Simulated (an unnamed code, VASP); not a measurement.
TiNiO4: VASP beside the unnamed code

INCAR

```
SYSTEM = TiNiO4
PREC = Accurate
ENCUT = 520
EDIFF = 1E-7
ISMEAR = -1
SIGMA = 0.1
LREAL = .FALSE.
LASPH = .TRUE.
NELM = 150
ALGO = Normal
ISIF = 2
LWAVE = .FALSE.
LCHARG = .TRUE.
ISPIN = 2
MAGMOM = 1 1 2 2 0 0 0 0 0 0 0 0
LORBIT = 11
LMAXMIX = 4
LDAU = .TRUE.
LDAUTYPE = 2
LDAUL = 2 2 -1
LDAUU = 3.96 2.97 0
LDAUJ = 0 0 0
LDAUPRINT = 1
GGA = PE
LELF = .TRUE.
LVHAR = .TRUE.
NBANDS = 62
LUSENCCL = .FALSE.
```

Contents of KPOINTS:

```
regular mesh
0
G
  4 4 3
  0 0 0
```

Contents of POSCAR:

```
TiNiO4
1.0
    2.6402988700      4.0562395200      0.0000000000
    2.6402988700     -4.0562395200      0.0000000000
    0.0000000000      0.0000000000     -6.4412501400
Ti Ni O
2 2 8
Direct
    0.0000000000      0.0000000000      0.0000000000
    0.0000000000      0.0000000000      0.5000000000
    0.3550000000      0.6450000000      0.7500000000
    0.6450000000      0.3550000000      0.2500000000
    0.2400000000      0.7600000000      0.9700000000
    0.7600000000      0.2400000000      0.4700000000
    0.7600000000      0.2400000000      0.0300000000
    0.2400000000      0.7600000000      0.5300000000
    0.2400000000      0.2800000000      0.7500000000
    0.7600000000      0.7200000000      0.2500000000
    0.2800000000      0.2400000000      0.2500000000
    0.7200000000      0.7600000000      0.7500000000
```

Input for the unnamed code:

```yaml
crystal:
  lattice:
    - [2.64029887, 4.05623952, 0.0]
    - [2.64029887, -4.05623952, 0.0]
    - [0.0, 0.0, -6.44125014]
  atoms:
    - { symbol: Ti, position: [0.0, 0.0, 0.0], spin: 1.0 }
    - { symbol: Ti, position: [0.0, 0.0, 0.5], spin: 1.0 }
    - { symbol: Ni, position: [0.355, 0.645, 0.75], spin: 2.0 }
    - { symbol: Ni, position: [0.645, 0.355, 0.25], spin: 2.0 }
    - { symbol: O, position: [0.24, 0.76, 0.97] }
    - { symbol: O, position: [0.76, 0.24, 0.47] }
    - { symbol: O, position: [0.76, 0.24, 0.03] }
    - { symbol: O, position: [0.24, 0.76, 0.53] }
    - { symbol: O, position: [0.24, 0.28, 0.75] }
    - { symbol: O, position: [0.76, 0.72, 0.25] }
    - { symbol: O, position: [0.28, 0.24, 0.25] }
    - { symbol: O, position: [0.72, 0.76, 0.75] }
kpoints:
  mp_grid: { grid: [4, 4, 3], shift: [0, 0, 0] }
  band_path:
    path:
      - [0.0, 0.0, 0.0]
      - [0.5, -0.5, 0.0]
      - [0.64407487, -0.35592513, 0.0]
      - [0.35592513, 0.35592513, 0.0]
      - [0.0, 0.0, 0.0]
      - [0.0, 0.0, -0.5]
      - [0.35592513, 0.35592513, -0.5]
      - [0.64407487, -0.35592513, -0.5]
      - [0.5, -0.5, -0.5]
      - [0.5, -0.5, 0.0]
      - [0.0, 0.0, 0.0]
    npoints: 6
magnetization:
  spin_polarized: true
scf:
  occupations: { method: fermi_dirac }
  lower_state_search: "off"
  max_iter: 200
hamiltonian:
  pseudopotentials: { kind: paw }
  xc: pbe
  hubbard:
    projectors: all-electron-ortho-atomic
    sites:
      - { species: Ni, l: d, u_eff: 2.97 }
      - { species: Ti, l: d, u_eff: 3.96 }
basis:
  ecutwfc: 420
  fft_grid_basis: typed
output:
  forces: true
  stress: true
  eigenvalues: true
  bader: true
  populations: true
  elf: true
  write_potential: true
  volumetric_format: npy
  dos:
    e_range: [-12, 8]
    de: 0.05
    projected: { site_lists: { Ni: [Ni], O: [O], Ti: [Ti] } }
checkpoint:
  read: saved_state
```

Alike in both runs: task single point; functional PBE; k mesh 4 × 4 × 3; collinear spin; Hubbard terms Ni d U = 2.97 eV, Ti d U = 3.96 eV.

|  | VASP | unnamed code |
| --- | --- | --- |
| version | VASP 6.6.1 | unnamed code |
| potentials or method | VASP PAW PBE potentials, release 64 (Ti_sv, Ni, O), cutoff 520 eV | PAW plane waves |
| occupations | fermi-dirac, width 0.1 eV | fermi-dirac |
| valence electrons in the cell | 92 | 108 |

The unnamed code gave:

- pressure (GPa): 14.9
- traceless stress, the component that is largest in VASP (GPa): -10.17
- rms of the force components (eV/Å): 2.687
- net moment per atom (μB): 0.37
- size of the moment on the site where the two differ most (μB): 1.29

**Question.** Which values does VASP return?

**Answer.** Pressure (GPa): 12.2; traceless stress, the component that is largest in VASP (GPa): -10.56; rms of the force components (eV/Å): 2.316; net moment per atom (μB): 0.40; size of the moment on the site where the two differ most (μB): 1.50.

Site moments also hang on the region over which each program counts them. The programs project onto different local orbitals, so the same U acts differently, and such runs can settle in different states. Atom by atom the forces differ by 0.397 eV/Å (rms over components). VASP's potentials hold 92 valence electrons a cell and the unnamed code's 108, so a difference there can come from the potentials and not from the codes. The unnamed code's warnings: filled band counts differ across k points.
